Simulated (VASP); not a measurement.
# ZnS (P6_3mc) in VASP: single point with LDA

Aim: the single point of ZnS with LDA.

Program: VASP 6.6.1. These are calculated values, not measurements. Logs are shortened: lines on timing, memory, paths and dates and some standing lists are left out, and cuts for length are marked.

## Step 1: The cell of the first run

Symmetry: P6_3mc, No. 186, hexagonal system. Conventional cell: a = 3.748 Å, b = 3.748 Å, c = 6.081 Å, α = 90.00°, β = 90.00°, γ = 120.00°. Within 3.0 Å of Zn (site symmetry 3m) lie 4 S at 2.29 Å. Within 3.0 Å of S (site symmetry 3m) lie 4 Zn at 2.29 Å.

## Step 2: Single point, LDA

INCAR reads:

```
SYSTEM = ZnS
PREC = Accurate
ENCUT = 500
EDIFF = 1E-6
ISMEAR = 0
SIGMA = 0.01
LREAL = .FALSE.
LASPH = .TRUE.
NELM = 120
ALGO = Normal
ISIF = 2
LWAVE = .FALSE.
LCHARG = .FALSE.
GGA = CA
NBANDS = 26
GGA_COMPAT = .FALSE.
```

KPOINTS reads:

```
Automatic mesh
0
G
  9 9 4
  0 0 0
```

POSCAR reads:

```
ZnS
1.0
    3.7475671463      0.0000000000      0.0000000000
   -1.8737835732      3.2454883511      0.0000000000
    0.0000000000      0.0000000000      6.0811124960
Zn S
2 2
Direct
    0.3333333333      0.6666666667     -0.0006244280
    0.6666666667      0.3333333333      0.4993755720
    0.3333333333      0.6666666667      0.3756244280
    0.6666666667      0.3333333333      0.8756244280
```

Potentials or basis: VASP PAW LDA potentials, release 64 (Zn, S).

Command:

```console
> cat potpaw_LDA.64/Zn/POTCAR potpaw_LDA.64/S/POTCAR > POTCAR
> mpirun -np 1 vasp_std > vasp.out
```

OUTCAR:

```text
SYSTEM = ZnS
   PREC = Accurate
   ENCUT = 500
   EDIFF = 1E-6
   ISMEAR = 0
   LREAL = .FALSE.
   LASPH = .TRUE.
   NELM = 120
   ISIF = 2
   GGA = CA

 ion  position               nearest neighbor table
   1  0.333  0.667  0.999-   3 2.29   4 2.29   4 2.29   4 2.29
   2  0.667  0.333  0.499-   4 2.29   3 2.29   3 2.29   3 2.29
   3  0.333  0.667  0.376-   1 2.29   2 2.29   2 2.29   2 2.29
   4  0.667  0.333  0.876-   2 2.29   1 2.29   1 2.29   1 2.29

  LATTYP: Found a hexagonal cell.
 ALAT       =     3.7475671463
 C/A-ratio  =     1.6226827322

  Lattice vectors:

 A1 = (   3.7475671463,   0.0000000000,   0.0000000000)
 A2 = (  -1.8737835732,   3.2454883511,   0.0000000000)
 A3 = (   0.0000000000,   0.0000000000,   6.0811124960)

Analysis of symmetry for initial positions (statically):
=====================================================================
 Subroutine PRICEL returns:
 Original cell was already a primitive cell.

 Routine SETGRP: Setting up the symmetry group for a
 hexagonal supercell.

 Subroutine GETGRP returns: Found 12 space group operations
 (whereof  6 operations were pure point group operations)
 out of a pool of 24 trial point group operations.

The static configuration has the point symmetry C_3v.
 The point group associated with its full space group is C_6v.

Analysis of symmetry for dynamics (positions and initial velocities):
=====================================================================
 Subroutine PRICEL returns:
 Original cell was already a primitive cell.

 Routine SETGRP: Setting up the symmetry group for a
 hexagonal supercell.

 Subroutine GETGRP returns: Found 12 space group operations
 (whereof  6 operations were pure point group operations)
 out of a pool of 24 trial point group operations.

The dynamic configuration has the point symmetry C_3v.
 The point group associated with its full space group is C_6v.

 Subroutine INISYM returns: Found 12 space group operations
 (whereof  6 operations are pure point group operations),
 and found     1 'primitive' translations

----------------------------------------------------------------------------------------

                                     Primitive cell

  volume of cell :      73.9627

  direct lattice vectors                    reciprocal lattice vectors
     3.747567146  0.000000000  0.000000000     0.266839782  0.154060020  0.000000000
    -1.873783573  3.245488351  0.000000000     0.000000000  0.308120040  0.000000000
     0.000000000  0.000000000  6.081112496     0.000000000  0.000000000  0.164443595

  length of vectors
     3.747567146  3.747567146  6.081112496     0.308120040  0.308120040  0.164443595

  position of ions in fractional coordinates (direct lattice)
     0.333333333  0.666666667  0.999375572
     0.666666667  0.333333333  0.499375572
     0.333333333  0.666666667  0.375624428
     0.666666667  0.333333333  0.875624428

  ion indices of the primitive-cell ions
   primitive index   ion index
                 1           1
                 2           2
                 3           3
                 4           4

----------------------------------------------------------------------------------------

 KPOINTS: Automatic mesh

Automatic generation of k-mesh.
 Grid dimensions read from file:
 generate k-points for:    9    9    4

 Generating k-lattice:

  Cartesian coordinates                     Fractional coordinates (reciprocal lattice)
     0.029648865  0.017117780  0.000000000     0.111111111  0.000000000  0.000000000
     0.000000000  0.034235560  0.000000000     0.000000000  0.111111111  0.000000000
     0.000000000  0.000000000  0.041110899     0.000000000  0.000000000  0.250000000

  Length of vectors
     0.034235560  0.034235560  0.041110899

  Shift w.r.t. Gamma in fractional coordinates (k-lattice)
     0.000000000  0.000000000  0.000000000

 Subroutine IBZKPT returns following result:
 ===========================================

 Found     36 irreducible k-points:

 Following reciprocal coordinates:
            Coordinates               Weight
  0.000000  0.000000  0.000000      1.000000
  0.111111 -0.000000  0.000000      6.000000
  0.222222  0.000000  0.000000      6.000000
  0.333333  0.000000  0.000000      6.000000
  0.444444  0.000000  0.000000      6.000000
  0.111111  0.111111  0.000000      6.000000
[... 16 lines left out ...]
  0.333333  0.222222  0.250000     24.000000
  0.333333  0.333333  0.250000      4.000000
 [... further k-points ...]
   k-points           NKPTS =     36   k-points in BZ     NKDIM =     36   number of bands    NBANDS=     26
   number of dos      NEDOS =    301   number of ions     NIONS =      4
   total plane-waves  NPLWV =  37632
   dimension x,y,z NGX =    28 NGY =   28 NGZ =   48
   dimension x,y,z NGXF=    56 NGYF=   56 NGZF=   96
   ions per type =               2   2
   NGX,Y,Z   is equivalent  to a cutoff of  12.42, 12.42, 13.12 a.u.
   NGXF,Y,Z  is equivalent  to a cutoff of  24.84, 24.84, 26.24 a.u.
 SYSTEM =  ZnS
   PREC   = accura    normal or accurate (medium, high low for compatibility)
   ISTART =      0    job   : 0-new  1-cont  2-samecut
   ICHARG =      2    charge: 1-file 2-atom 10-const
   ISPIN  =      1    spin polarized calculation?
   LNONCOLLINEAR =      F non collinear calculations
   LSORBIT =      F    spin-orbit coupling
   LASPH  =      T    aspherical Exc in radial PAW
   ENCUT  =  500.0 eV  36.75 Ry    6.06 a.u.   6.83  6.83 11.09*2*pi/ulx,y,z
   NELM   =    120;   NELMIN=  2; NELMDL= -5     # of ELM steps
   EDIFF  = 0.1E-05   stopping-criterion for ELM
   LREAL  =      F    real-space projection
   EDIFFG = 0.1E-04   stopping-criterion for IOM
   NSW    =      0    number of steps for IOM
   IBRION =     -1    ionic relax: 0-MD 1-quasi-New 2-CG
   NFREE  =      0    steps in history (QN), initial steepest desc. (CG)
   ISIF   =      2    stress and relaxation
   ISYM   =      2    0-nonsym 1-usesym 2-fastsym
   POTIM  = 0.5000    time-step for ionic-motion
   TEBEG  =    0.0;   TEEND  =   0.0 temperature during run
   PSTRESS=    0.0 pullay stress
   NELECT =      36.0000    total number of electrons
   NUPDOWN=      -1.0000    fix difference up-down
   EMIN   =  10.00;   EMAX   =-10.00  energy-range for DOS
   EFERMI =   0.00;   METHOD = LEGACY
   ISMEAR =     0;   SIGMA  =   0.01  broadening in eV -4-tet -1-fermi 0-gaus
   EFERMI_NEDOS =   21; number of points for ismear=-14 and -15
   IALGO  =     38    algorithm
   IMIX   =      4    mixing-type and parameters
     AMIX     =   0.40;   BMIX     =  1.00
     AMIX_MAG =   1.60;   BMIX_MAG =  1.00
  volume/ion in A,a.u.               =      18.49       124.78
  Fermi-wavevector in a.u.,A,eV,Ry     =   1.287770  2.433532 22.563228  1.658350
  Thomas-Fermi vector in A             =   2.419764
   LORBIT       =      0    0 simple, 1 ext, 2 COOP (PROOUT), +10 PAW based schemes
   GGA     = CA    functional components
   LHFCALC =     F    Hartree Fock is set to
   AEXX    =    0.0000 exact exchange contribution
   IVDW    =     0    specifies the selected vdW correction
   LEPSILON=     F    determine dielectric tensor
   LRPA    =     F    only Hartree local field effects (RPA)
 non-spin polarized calculation
 Gauss-broadening in eV      SIGMA  =   0.01
  energy-cutoff  :      500.00
  volume of cell :       73.96
 maximum number of plane-waves:      1905
 NGX is ok and might be reduce to    28

 number of electron      35.9999990 magnetization

 Free energy of the ion-electron system (eV)
  ---------------------------------------------------
  ext. energy  EPLUGINS =         0.00000000
  ---------------------------------------------------
  free energy    TOTEN  =       -16.39853080 eV

  energy without entropy =      -16.39853080  energy(sigma->0) =      -16.39853080

 E-fermi :   2.6126     XC(G=0): -10.3317

 val. band max:        2.5611519678   @ k =   0.0000   0.0000   0.0000
 cond. band min:       4.8489593021   @ k =   0.0000   0.0000   0.0000
 fundamental gap:      2.2878073343
 Fermi energy:         2.6125884729

 k-point     1 :       0.0000    0.0000    0.0000
  band No.  band energies     occupation
      1     -11.0317      2.00000
      2      -9.9275      2.00000
      3      -4.1990      2.00000
      4      -4.1900      2.00000
      5      -4.1900      2.00000
      6      -4.1012      2.00000
[... 18 lines left out ...]
     25      10.1521      0.00000
     26      11.9592      0.00000

 k-point     2 :       0.1111   -0.0000    0.0000
  band No.  band energies     occupation
      1     -10.9383      2.00000
      2      -9.8759      2.00000
      3      -4.2050      2.00000
      4      -4.1753      2.00000
      5      -4.1713      2.00000
      6      -4.0930      2.00000
[... 18 lines left out ...]
     25      10.5570      0.00000
     26      11.2614      0.00000

 k-point     3 :       0.2222    0.0000    0.0000
  band No.  band energies     occupation
      1     -10.6795      2.00000
      2      -9.7485      2.00000
      3      -4.2207      2.00000
      4      -4.1394      2.00000
      5      -4.1288      2.00000
      6      -4.0488      2.00000
[... 18 lines left out ...]
     25      10.7228      0.00000
     26      11.5890      0.00000

 k-point     4 :       0.3333    0.0000    0.0000
  band No.  band energies     occupation
      1     -10.3272      2.00000
      2      -9.6236      2.00000
      3      -4.2162      2.00000
      4      -4.1001      2.00000
      5      -4.0921      2.00000
      6      -3.9434      2.00000
[... 18 lines left out ...]
     25      11.2933      0.00000
     26      12.3383      0.00000
[... 496 lines left out ...]
      1     -10.0645      2.00000
      2      -9.6656      2.00000
      3      -4.1383      2.00000
      4      -4.1371      2.00000
      5      -4.0155      2.00000
      6      -3.9807      2.00000
[... 18 lines left out ...]
     25      10.8087      0.00000
     26      12.0992      0.00000

 k-point    23 :       0.3333    0.2222    0.2500
  band No.  band energies     occupation
      1      -9.8274      2.00000
      2      -9.6261      2.00000
      3      -4.1441      2.00000
      4      -4.0652      2.00000
      5      -3.9946      2.00000
      6      -3.8880      2.00000
[... 18 lines left out ...]
     25      11.7583      0.00000
     26      12.4387      0.00000

 k-point    24 :       0.3333    0.3333    0.2500
  band No.  band energies     occupation
      1      -9.6791      2.00000
      2      -9.6791      2.00000
      3      -4.1328      2.00000
      4      -4.0148      2.00000
      5      -4.0148      2.00000
      6      -3.8722      2.00000
[... 18 lines left out ...]
     25      12.4798      0.00000
     26      12.9281      0.00000

 [... further k-points ...]

------------------------ aborting loop because EDIFF is reached ----------------------------------------

  FORCE on cell =-STRESS in cart. coord.  units (eV):
  Direction    XX          YY          ZZ          XY          YZ          ZX
  --------------------------------------------------------------------------------------
  -------------------------------------------------------------------------------------
  Total        0.1137979      0.1137979      0.7530536     -0.0000000      0.0000000      0.0000000
  in kB        2.4650873      2.4650873     16.3126295     -0.0000000      0.0000000      0.0000000
  external PRESSURE =       7.0809347 kB  Pullay stress =       0.0000000 kB

 VOLUME and BASIS-vectors are now :
 -----------------------------------------------------------------------------
  energy-cutoff  :      500.00
  volume of cell :       73.96
      direct lattice vectors                 reciprocal lattice vectors
     3.747567146  0.000000000  0.000000000     0.266839782  0.154060020  0.000000000
    -1.873783573  3.245488351  0.000000000     0.000000000  0.308120040  0.000000000
     0.000000000  0.000000000  6.081112496     0.000000000  0.000000000  0.164443595

 POSITION                                       TOTAL-FORCE (eV/Angst)
 -----------------------------------------------------------------------------------
     -0.00000      2.16366      6.07732         0.000000     -0.000000     -0.000062
      1.87378      1.08183      3.03676        -0.000000     -0.000000     -0.000062
     -0.00000      2.16366      2.28421        -0.000000     -0.000000      0.000062
      1.87378      1.08183      5.32477         0.000000      0.000000      0.000062
 -----------------------------------------------------------------------------------
    total drift:                               -0.000001     -0.000001      0.000037

  FREE ENERGIE OF THE ION-ELECTRON SYSTEM (eV)
  ---------------------------------------------------
  free  energy   TOTEN  =       -16.3985307987 eV

  energy  without entropy=      -16.3985307987  energy(sigma->0) =      -16.39853080
```

Wall time 47 s (1 thread of Intel Xeon 8481C, shared host); peak memory 0.19 GiB.

What came out:

```yaml
Free_energy: -16.3985 eV
Pressure: 0.7 GPa
Band_gap_on_the_k_mesh: 2.29 eV
```

Stress tensor (GPa, compression positive):
```
0.25 0.00 0.00
0.00 0.25 0.00
0.00 0.00 1.63
```

Levels at points of the mesh, in eV from the valence-band top:
```
           k point  band 15  band 16  band 17  band 18  band 19  band 20  band 21  band 22
(0.00, 0.00, 0.00)    -1.02    -0.04     0.00     0.00     2.29     2.93     6.08     6.08
(0.00, 0.00, 0.50)    -0.54    -0.54    -0.54    -0.54     3.50     3.50     6.56     6.56
```
